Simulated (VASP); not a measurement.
Crystal: CuAu.

```
Cu Au
1.0
     2.80000    0.00000    0.00000
     0.00000    2.80000    0.00000
     0.00000    0.00000    3.67000
Cu Au
1 1
Direct
  0.50000 0.50000 0.50000
  0.00000 0.00000 0.00000
```

* Program: VASP 6.6.1
* Task: relaxation of cell and atoms
* Functional: PBE
* Potentials or basis: VASP PAW PBE potentials, release 64 (Cu, Au)
* Cutoff: 600 eV
* k mesh: 6 × 6 × 6
* Occupations: gaussian, width 0.1 eV
* Spin: no spin polarisation

At the start: pressure 7.3 GPa; volume 14.39 Å³/atom.

Q: Where does the relaxation end?

A: Over 15 steps the energy falls by 41.1 meV/atom and the volume is 14.98 Å³/atom (+4.2 %); space group P4/mmm (No. 123, to 0.1 Å) before, Pm-3m (No. 221, to 0.1 Å).

The path:
| step | energy change (eV) | largest force (eV/Å) | pressure (GPa) | volume (Å³) |
| --- | --- | --- | --- | --- |
| 1 | 0.0000 | 0.0000 | 7.35 | 28.77 |
| 2 | -0.0084 | 0.0000 | -5.66 | 31.61 |
| 3 | -0.0331 | 0.0000 | -0.39 | 30.23 |
| 4 | -0.0331 | 0.0000 | -0.17 | 30.20 |
| 5 | -0.0371 | 0.0000 | -0.16 | 30.19 |
| 6 | -0.0465 | 0.0000 | -0.06 | 30.12 |
| 7 | -0.0627 | 0.0000 | 0.62 | 29.92 |
| 8 | -0.0742 | 0.0000 | 3.67 | 29.20 |
| 9 | -0.0760 | 0.0000 | 3.13 | 29.30 |
| 10 | -0.0779 | 0.0000 | 1.65 | 29.58 |
| 11 | -0.0780 | 0.0000 | 1.93 | 29.53 |
| 12 | -0.0790 | 0.0000 | 1.64 | 29.58 |
| 13 | -0.0812 | 0.0000 | 0.85 | 29.74 |
| 14 | -0.0820 | 0.0000 | -0.63 | 30.04 |
| 15 | -0.0822 | 0.0000 | -0.26 | 29.97 |

Final structure:
```cif
data_structure
_symmetry_space_group_name_H-M 'P 1'
_symmetry_Int_Tables_number 1
_cell_length_a 3.1140
_cell_length_b 3.1140
_cell_length_c 3.0907
_cell_angle_alpha 90.000
_cell_angle_beta 90.000
_cell_angle_gamma 90.000
_cell_volume 29.97
loop_
_atom_site_label
_atom_site_type_symbol
_atom_site_fract_x
_atom_site_fract_y
_atom_site_fract_z
_atom_site_occupancy
Cu1 Cu 0.50000 0.50000 0.50000 1
Au1 Au 0.00000 0.00000 0.00000 1
```

Caveat: the k points lie up to 0.34 Å⁻¹ apart in the final cell, too coarse for converged energies and pressures of a metal; a cell axis changed by over 15 % at a fixed basis, so the end point is rough.

The PBE cell relaxation behind this (2 atoms in its input) took 89 s of wall time on one MPI rank of Intel Xeon 6975P-C (Granite Rapids). The command was `mpirun -np 1 vasp_std > vasp.out`. The host was shared with other jobs, which can slow a run.
